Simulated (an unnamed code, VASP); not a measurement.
**MgO: VASP beside the unnamed code**

```
Mg O
1.0
     0.00000    2.10905    2.10905
     2.10905    0.00000    2.10905
     2.10905    2.10905    0.00000
Mg O
1 1
Direct
  0.00000 0.00000 0.00000
  0.50000 0.50000 0.50000
```

Alike in both runs: task single point; functional PBE; k mesh 8 × 8 × 8; occupations fermi-dirac, width 0.05 eV; no spin polarisation.

|  | VASP | unnamed code |
| --- | --- | --- |
| version | VASP 6.6.1 | unnamed code |
| potentials or method | VASP PAW PBE potentials, release 64 (Mg_sv, O) | PAW, plane waves, scalar-relativistic |
| plane-wave cutoff (eV) | 840 | 420 |
| valence electrons in the cell | 16 | 16 |

|  | VASP | unnamed code | unnamed code less VASP |
| --- | --- | --- | --- |
| gap on the k mesh at the Fermi level (eV) | 4.70 | 4.70 | +0.003 |
| pressure (GPa) | 4.1 | 4.0 | -0.09 |

The functional is the same, so the differences come from potentials, cutoffs and numerics.

Time and hardware:

|  | VASP | unnamed code |
| --- | --- | --- |
| wall time | not given | 0.38 s |
| run on | 1 core | 2 threads |
| processor | Intel Xeon Platinum 8259CL (Skylake/Cascade Lake) | Intel Xeon Platinum 8581C (Emerald Rapids) |
| launch command | `mpirun -np 1 vasp_std > vasp.out` | `dft run input.yaml --threads 2 --pin off --max-ram 5120MiB --backend cpu --events-out ev --progress --plain --runs-dir out` |

Each time is that of a single run on a host shared with other jobs, which can slow it. A time includes anything else that the run computed. The unnamed code was a development build.
